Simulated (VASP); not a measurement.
# Os (P2_1/c) in VASP: notebook

Runs on Os. Level: PBE. Tasks: single point.

Program: VASP 6.6.1. These are calculated values, not measurements. Logs are shortened: lines on timing, memory, paths and dates and some standing lists are left out, and cuts for length are marked.

### Step 1. The cell of the first run

Symmetry: P2_1/c, No. 14, monoclinic system. The conventional cell has a = 5.106 Å, b = 4.644 Å, c = 5.134 Å, α = 90.00°, β = 105.63°, γ = 90.00°. Within 3.4 Å of Os (site symmetry 1) lie 11 Os at 2.61 to 2.80 Å. Within 3.4 Å of Os (site symmetry 1) lie 11 Os at 2.57 to 2.74 Å.

### Step 2. Single point, PBE

Contents of INCAR:

```
PREC     = Accurate       # precision mode
ENCUT    = 520            # plane-wave cutoff, eV
EDIFF    = 1E-6           # SCF threshold, eV
ISMEAR   = -1             # smearing method
SIGMA    = 0.05           # smearing width, eV
LREAL    = F              # projectors in reciprocal space
LASPH    = T              # aspherical terms in the spheres
NELM     = 100            # most SCF steps
ALGO     = Fast           # electronic algorithm
ISIF     = 2              # what is computed and relaxed
LWAVE    = F              # write WAVECAR
LCHARG   = F              # write CHGCAR
GGA      = PE             # functional
NBANDS   = 42             # bands
```

Contents of KPOINTS:

```
regular mesh
0
Gamma
  6 6 6
```

Contents of POSCAR:

```
Os
1.0
    5.1057859893      0.0000000000      0.0000000000
    0.0000000000      4.6444956500      0.0000000000
   -1.3829965296      0.0000000000      4.9446198231
Os
8
Direct
    0.8620818000      0.1580433800      0.1386956200
    0.1379182000      0.6580433800      0.3613043800
    0.1379182000      0.8419566200      0.8613043800
    0.8620818000      0.3419566200      0.6386956200
    0.3933279900      0.1617895400      0.2959952400
    0.6066720100      0.6617895400      0.2040047600
    0.6066720100      0.8382104600      0.7040047600
    0.3933279900      0.3382104600      0.7959952400
```

Potentials or basis: VASP PAW PBE potentials, release 64 (Os).

On the command line:

```console
$ cat potpaw_PBE.64/Os/POTCAR > POTCAR
$ mpirun -np 1 vasp_std > vasp.out
```

OUTCAR:

```text
PREC = Accurate
   ENCUT = 520
   EDIFF = 1E-6
   ISMEAR = -1
   LREAL = F
   LASPH = T
   NELM = 100
   ISIF = 2
   GGA = PE

 ion  position               nearest neighbor table
   1  0.862  0.158  0.139-   5 2.61   3 2.69   8 2.69   4 2.71   4 2.71   7 2.71   6 2.71   5 2.72
                             6 2.74   2 2.80   2 2.80
   2  0.138  0.658  0.361-   6 2.61   4 2.69   7 2.69   3 2.71   3 2.71   8 2.71   5 2.71   6 2.72
                             5 2.74   1 2.80   1 2.80
   3  0.138  0.842  0.861-   7 2.61   1 2.69   6 2.69   2 2.71   2 2.71   5 2.71   8 2.71   7 2.72
                             8 2.74   4 2.80   4 2.80
   4  0.862  0.342  0.639-   8 2.61   2 2.69   5 2.69   1 2.71   1 2.71   6 2.71   7 2.71   8 2.72
                             7 2.74   3 2.80   3 2.80
   5  0.393  0.162  0.296-   7 2.57   1 2.61   6 2.66   6 2.66   4 2.69   8 2.69   8 2.69   3 2.71
                             2 2.71   1 2.72   2 2.74
   6  0.607  0.662  0.204-   8 2.57   2 2.61   5 2.66   5 2.66   3 2.69   7 2.69   7 2.69   4 2.71
                             1 2.71   2 2.72   1 2.74
   7  0.607  0.838  0.704-   5 2.57   3 2.61   8 2.66   8 2.66   2 2.69   6 2.69   6 2.69   1 2.71
                             4 2.71   3 2.72   4 2.74
   8  0.393  0.338  0.796-   6 2.57   4 2.61   7 2.66   7 2.66   1 2.69   5 2.69   5 2.69   2 2.71
                             3 2.71   4 2.72   3 2.74

  LATTYP: Found a simple monoclinic cell.
 ALAT       =     5.1057859893
 B/A-ratio  =     0.9096534128
 C/A-ratio  =     1.0056019671
 COS(beta)  =    -0.2693595444

  Lattice vectors:

 A1 = (   5.1057859893,   0.0000000000,   0.0000000000)
 A2 = (   0.0000000000,   4.6444956500,   0.0000000000)
 A3 = (  -1.3829965296,   0.0000000000,   4.9446198231)

Analysis of symmetry for initial positions (statically):
=====================================================================
 Subroutine PRICEL returns:
 Original cell was already a primitive cell.

 Routine SETGRP: Setting up the symmetry group for a
 simple monoclinic supercell.

 Subroutine GETGRP returns: Found  4 space group operations
 (whereof  2 operations were pure point group operations)
 out of a pool of  4 trial point group operations.

The static configuration has the point symmetry S_2 .
 The point group associated with its full space group is C_2h.

Analysis of symmetry for dynamics (positions and initial velocities):
=====================================================================
 Subroutine PRICEL returns:
 Original cell was already a primitive cell.

[... 121 lines left out ...]
   LREAL  =      F    real-space projection
   EDIFFG = 0.1E-04   stopping-criterion for IOM
   NSW    =      0    number of steps for IOM
   IBRION =     -1    ionic relax: 0-MD 1-quasi-New 2-CG
   NFREE  =      0    steps in history (QN), initial steepest desc. (CG)
   ISIF   =      2    stress and relaxation
   ISYM   =      2    0-nonsym 1-usesym 2-fastsym
   POTIM  = 0.5000    time-step for ionic-motion
   TEBEG  =    0.0;   TEEND  =   0.0 temperature during run
   PSTRESS=    0.0 pullay stress
   NELECT =      64.0000    total number of electrons
   NUPDOWN=      -1.0000    fix difference up-down
   EMIN   =  10.00;   EMAX   =-10.00  energy-range for DOS
   EFERMI =   0.00;   METHOD = LEGACY
   ISMEAR =    -1;   SIGMA  =   0.05  broadening in eV -4-tet -1-fermi 0-gaus
   EFERMI_NEDOS =   21; number of points for ismear=-14 and -15
   IALGO  =     68    algorithm
   IMIX   =      4    mixing-type and parameters
     AMIX     =   0.40;   BMIX     =  1.00
     AMIX_MAG =   1.60;   BMIX_MAG =  1.00
  volume/ion in A,a.u.               =      14.66        98.91
  Fermi-wavevector in a.u.,A,eV,Ry     =   1.337899  2.528263 24.354086  1.789975
  Thomas-Fermi vector in A             =   2.466412
   LORBIT       =      0    0 simple, 1 ext, 2 COOP (PROOUT), +10 PAW based schemes
   GGA     = PE    functional components
   LHFCALC =     F    Hartree Fock is set to
   AEXX    =    0.0000 exact exchange contribution
   IVDW    =     0    specifies the selected vdW correction
   LEPSILON=     F    determine dielectric tensor
   LRPA    =     F    only Hartree local field effects (RPA)
 non-spin polarized calculation
 RMM-DIIS sequential band-by-band and
  energy-cutoff  :      520.00
  volume of cell :      117.26
 maximum number of plane-waves:      3190
 NGX is ok and might be reduce to    40

 number of electron      64.0000002 magnetization

 Free energy of the ion-electron system (eV)
  ---------------------------------------------------
  ext. energy  EPLUGINS =         0.00000000
  ---------------------------------------------------
  free energy    TOTEN  =       -88.19032302 eV

  energy without entropy =      -88.13834153  energy(sigma->0) =      -88.16433228

 E-fermi :   8.7107     XC(G=0): -13.7387

 val. band max:        8.7105409196   @ k =   0.3333   0.3333   0.0000
 cond. band min:       8.7112703923   @ k =   0.1667   0.5000   0.0000
 fundamental gap:      0.0007294727
 Fermi energy:         8.7106761045

 k-point     1 :       0.0000    0.0000    0.0000
  band No.  band energies     occupation
      1      -1.7782      2.00000
      2       1.7414      2.00000
      3       1.8923      2.00000
      4       2.5984      2.00000
      5       2.6491      2.00000
      6       2.8084      2.00000
[... 1069 lines left out ...]
     41      11.1208      0.00000
     42      11.2275      0.00000

 [... further k-points ...]
[... 5 lines left out ...]
  --------------------------------------------------------------------------------------
  -------------------------------------------------------------------------------------
  Total        2.8553058      2.4286457      2.5513475      0.0000000      0.0000000      0.2632744
  in kB       39.0147781     33.1849117     34.8615041      0.0000000      0.0000000      3.5973697
  external PRESSURE =      35.6870646 kB  Pullay stress =       0.0000000 kB

 VOLUME and BASIS-vectors are now :
 -----------------------------------------------------------------------------
  energy-cutoff  :      520.00
  volume of cell :      117.26
      direct lattice vectors                 reciprocal lattice vectors
     5.105785989  0.000000000  0.000000000     0.195856231  0.000000000  0.054780448
     0.000000000  4.644495650  0.000000000     0.000000000  0.215308631  0.000000000
    -1.382996530  0.000000000  4.944619823     0.000000000  0.000000000  0.202240018

 POSITION                                       TOTAL-FORCE (eV/Angst)
 -----------------------------------------------------------------------------------
      4.20979      0.73403      0.68580        -0.000070      0.005227      0.004823
      0.20450      3.05628      1.78651         0.000070      0.005227     -0.004823
     -0.48700      3.91046      4.25882         0.000070     -0.005227     -0.004823
      3.51829      1.58822      3.15811        -0.000070     -0.005227      0.004823
      1.59889      0.75143      1.46358        -0.040154      0.010595     -0.003450
      2.81540      3.07368      1.00873         0.040154      0.010595      0.003450
      2.12390      3.89306      3.48104         0.040154     -0.010595      0.003450
      0.90739      1.57082      3.93589        -0.040154     -0.010595     -0.003450
 -----------------------------------------------------------------------------------
    total drift:                                0.000000      0.000000     -0.000000

  FREE ENERGIE OF THE ION-ELECTRON SYSTEM (eV)
  ---------------------------------------------------
  free  energy   TOTEN  =       -88.1903230179 eV

  energy  without entropy=      -88.1383415335  energy(sigma->0) =      -88.16433228
```

OSZICAR:

```text
N       E                     dE             d eps       ncg     rms          rms(c)
DAV:   1     0.504390603636E+03    0.50439E+03   -0.29521E+04  6720   0.147E+03
DAV:   2    -0.418513662610E+02   -0.54624E+03   -0.51774E+03  6820   0.512E+02
DAV:   3    -0.909050560694E+02   -0.49054E+02   -0.44722E+02  9172   0.105E+02
[... 11 lines left out ...]
RMM:  15    -0.881903255090E+02    0.33831E-04   -0.39024E-04  8965   0.777E-02    0.229E-01
RMM:  16    -0.881903180175E+02    0.74915E-05   -0.11694E-04  8102   0.506E-02    0.125E-01
RMM:  17    -0.881903243818E+02   -0.63643E-05   -0.44016E-05  9148   0.238E-02    0.633E-02
RMM:  18    -0.881903221743E+02    0.22075E-05   -0.11823E-05  7976   0.133E-02    0.501E-02
RMM:  19    -0.881903230179E+02   -0.84355E-06   -0.55392E-06  6602   0.820E-03
   1 F= -.88190323E+02 E0= -.88164332E+02  d E =-.519815E-01
```

It took 11 min on 1 thread of Oxide Virtual Turin-like, shared host; peak memory 0.38 GiB.

What came out:

```yaml
Free_energy: -88.1903 eV
Pressure: 3.6 GPa
Largest_force: 0.042 eV/Å
Band_gap_on_the_k_mesh: zero (bands 32 and 33 overlap by 0.63 eV)
```

Forces in eV/Å, atoms in the order of the input:
```
Os   0.000  0.005  0.005
Os   0.000  0.005 -0.005
Os   0.000 -0.005 -0.005
Os   0.000 -0.005  0.005
Os  -0.040  0.011 -0.003
Os   0.040  0.011  0.003
Os   0.040 -0.011  0.003
Os  -0.040 -0.011 -0.003
```

Stress tensor (GPa, compression positive):
```
3.90 0.00 0.36
0.00 3.32 0.00
0.36 0.00 3.49
```

Levels at points of the mesh, in eV from the Fermi level:
```
           k point  band 30  band 31  band 32  band 33  band 34  band 35
(0.00, 0.00, 0.00)    -1.30    -1.02    -0.48    -0.19     0.51     0.90
(0.50, 0.00, 0.00)    -0.69    -0.65     0.06     0.11     0.29     0.53
(0.00, 0.50, 0.00)    -0.59    -0.26    -0.26    -0.15    -0.15     0.76
(0.50, 0.50, 0.00)    -1.11    -0.19    -0.19     0.42     0.42     1.05
(0.00, 0.00, 0.50)    -0.50    -0.22    -0.22     0.31     0.31     1.21
(0.50, 0.00, 0.50)    -1.19    -0.38    -0.38     0.59     0.59     1.29
(0.00, 0.50, 0.50)    -1.07    -0.93    -0.93     0.59     0.59     0.89
(0.50, 0.50, 0.50)    -1.14     0.44     0.44     0.79     0.79     1.16
```

Caveat: the cell stands under pressure; spin-orbit coupling is left out, which moves the levels of the heavy elements.

### Step 3. Single point, PBE

This run uses another cell than the first one, of 14.95 Å³/atom.

Contents of INCAR:

```
SYSTEM = Os
  PREC = Accurate
  ENCUT = 520
  EDIFF = 1E-6
  ISMEAR = -1
  SIGMA = 0.05
  LREAL = .False.
  LASPH = .True.
  NELM = 100
  ALGO = Fast
  ISIF = 2
  LWAVE = .False.
  LCHARG = .True.
  GGA = PE
  LELF = .True.
  LVHAR = .True.
  NBANDS = 42
```

Contents of KPOINTS:

```
Automatic mesh
0
Gamma
  6 6 6
  0 0 0
```

Changes to POSCAR since step 2:

```diff
@@ -2,5 +2,5 @@
 1.0
-    5.1057859893      0.0000000000      0.0000000000
-    0.0000000000      4.6444956500      0.0000000000
-   -1.3829965296      0.0000000000      4.9446198231
+    5.1396001270      0.0000000000      0.0000000000
+    0.0000000000      4.6752547957      0.0000000000
+   -1.3921557139      0.0000000000      4.9773666041
 Os
```

Potentials or basis: VASP PAW PBE potentials, release 64 (Os).

On the command line:

```console
$ cat potpaw_PBE.64/Os/POTCAR > POTCAR
$ mpirun -np 1 vasp_std > vasp.out
```

Wall time 9.3 min (1 thread of Oxide Virtual Turin-like, shared host); peak memory 0.38 GiB.

Results (log left out):

```yaml
Free_energy: -88.1885 eV
Pressure: -4.0 GPa
Largest_force: 0.056 eV/Å
Band_gap_on_the_k_mesh: zero (bands 32 and 33 overlap by 0.61 eV)
```

Forces in eV/Å, atoms in the order of the input:
```
Os  -0.023 -0.026 -0.044
Os   0.023 -0.026  0.044
Os   0.023  0.026  0.044
Os  -0.023  0.026 -0.044
Os   0.003 -0.031  0.016
Os  -0.003 -0.031 -0.016
Os  -0.003  0.031 -0.016
Os   0.003  0.031  0.016
```

Stress tensor (GPa, compression positive):
```
-3.84  0.00  0.13
 0.00 -4.16  0.00
 0.13  0.00 -3.92
```

Levels at points of the mesh, in eV from the Fermi level:
```
           k point  band 28  band 29  band 30  band 31  band 32  band 33  band 34  band 35  band 36  band 37
(0.00, 0.00, 0.00)    -1.54    -1.30    -1.26    -0.99    -0.47    -0.19     0.49     0.87     1.00     1.19
(0.50, 0.00, 0.00)    -1.68    -1.07    -0.67    -0.63     0.05     0.11     0.28     0.51     1.48     1.62
(0.00, 0.50, 0.00)    -0.99    -0.58    -0.58    -0.25    -0.25    -0.15    -0.15     0.74     0.74     1.00
(0.50, 0.50, 0.00)    -1.11    -1.08    -1.08    -0.18    -0.18     0.41     0.41     1.02     1.02     1.67
(0.00, 0.00, 0.50)    -1.52    -0.49    -0.49    -0.21    -0.21     0.30     0.30     1.17     1.17     1.68
(0.50, 0.00, 0.50)    -1.40    -1.15    -1.15    -0.37    -0.37     0.58     0.58     1.25     1.25     1.40
(0.00, 0.50, 0.50)    -1.45    -1.03    -1.03    -0.91    -0.91     0.57     0.57     0.86     0.86     1.58
(0.50, 0.50, 0.50)    -1.35    -1.11    -1.11     0.42     0.42     0.76     0.76     1.13     1.13     1.78
```

Caveat: the cell stands under tension; spin-orbit coupling is left out, which moves the levels of the heavy elements.

### Step 4. Single point, PBE

This run uses another cell than the first one, of 15.24 Å³/atom.

Contents of INCAR:

```
  PREC = Accurate
  ENCUT = 520
  EDIFF = 1E-7
  ISMEAR = -1
  SIGMA = 0.05
  LREAL = F
  LASPH = T
  NELM = 100
  ALGO = Fast
  ISIF = 2
  LWAVE = F
  LCHARG = T
  GGA = PE
  LELF = T
  LVHAR = T
  NBANDS = 42
```

Contents of KPOINTS:

```
regular mesh
0
Gamma
  6 6 6
```

Changes to POSCAR since step 3:

```diff
@@ -2,5 +2,5 @@
 1.0
-    5.1396001270      0.0000000000      0.0000000000
-    0.0000000000      4.6752547957      0.0000000000
-   -1.3921557139      0.0000000000      4.9773666041
+    5.1729750890      0.0000000000      0.0000000000
+    0.0000000000      4.7056144438      0.0000000000
+   -1.4011959394      0.0000000000      5.0096880721
 Os
```

On the command line:

```console
$ cat potpaw_PBE.64/Os/POTCAR > POTCAR
$ mpirun -np 1 vasp_std > vasp.out
```

Wall time 13 min (1 thread of Oxide Virtual Turin-like, shared host); peak memory 0.39 GiB.

Results (log left out):

```yaml
Free_energy: -88.0829 eV
Pressure: -10.6 GPa
Largest_force: 0.112 eV/Å
Band_gap_on_the_k_mesh: zero (bands 32 and 33 overlap by 0.59 eV)
```

Forces on the atoms (eV/Å):
```
Os  -0.042 -0.055 -0.088
Os   0.042 -0.055  0.088
Os   0.042  0.055  0.088
Os  -0.042  0.055 -0.088
Os   0.042 -0.069  0.034
Os  -0.042 -0.069 -0.034
Os  -0.042  0.069 -0.034
Os   0.042  0.069  0.034
```

Stress tensor (GPa, compression positive):
```
-10.67   0.00  -0.08
  0.00 -10.75   0.00
 -0.08   0.00 -10.45
```

Levels at points of the mesh, in eV from the Fermi level:
| k point | band 30 | band 31 | band 32 | band 33 | band 34 | band 35 |
| --- | --- | --- | --- | --- | --- | --- |
| (0.00, 0.00, 0.00) | -1.22 | -0.95 | -0.46 | -0.18 | 0.48 | 0.85 |
| (0.50, 0.00, 0.00) | -0.65 | -0.62 | 0.05 | 0.11 | 0.27 | 0.49 |
| (0.00, 0.50, 0.00) | -0.56 | -0.24 | -0.24 | -0.14 | -0.14 | 0.72 |
| (0.50, 0.50, 0.00) | -1.05 | -0.18 | -0.18 | 0.40 | 0.40 | 1.00 |
| (0.00, 0.00, 0.50) | -0.48 | -0.20 | -0.20 | 0.29 | 0.29 | 1.14 |
| (0.50, 0.00, 0.50) | -1.12 | -0.36 | -0.36 | 0.56 | 0.56 | 1.21 |
| (0.00, 0.50, 0.50) | -1.00 | -0.89 | -0.89 | 0.55 | 0.55 | 0.84 |
| (0.50, 0.50, 0.50) | -1.08 | 0.41 | 0.41 | 0.74 | 0.74 | 1.09 |

Caveat: the cell stands under tension; spin-orbit coupling is left out, which moves the levels of the heavy elements.

### Step 5. Summary

```csv
cell,further INCAR settings,gap on the mesh (eV),pressure (GPa),largest force (eV/Å)
"a = 5.106, b = 4.644, c = 5.134 Å, angles 90.0, 105.6, 90.0°, 8 atoms",ALGO = Fast; EDIFF = 1e-06; NBANDS = 42,none,3.6,0.04
"a = 5.140, b = 4.675, c = 5.168 Å, angles 90.0, 105.6, 90.0°, 8 atoms",ALGO = Fast; EDIFF = 1e-06; NBANDS = 42,none,-4.0,0.06
"a = 5.173, b = 4.706, c = 5.202 Å, angles 90.0, 105.6, 90.0°, 8 atoms",ALGO = Fast; EDIFF = 1e-07; NBANDS = 42,none,-10.6,0.11
```

Alike in all rows: task single point; level PBE; potentials or basis VASP PAW PBE potentials, release 64 (Os); no spin polarisation; k mesh 6 × 6 × 6; cutoff (eV) 520; smearing fermi-dirac 0.05 eV.

Caveats: spin-orbit coupling is left out, which moves the levels of the heavy elements; the cell stands under tension (at least some runs); the cell stands under pressure (at least some runs).

Total energies depend on the potentials used, so only differences within one code and one set of settings carry meaning.
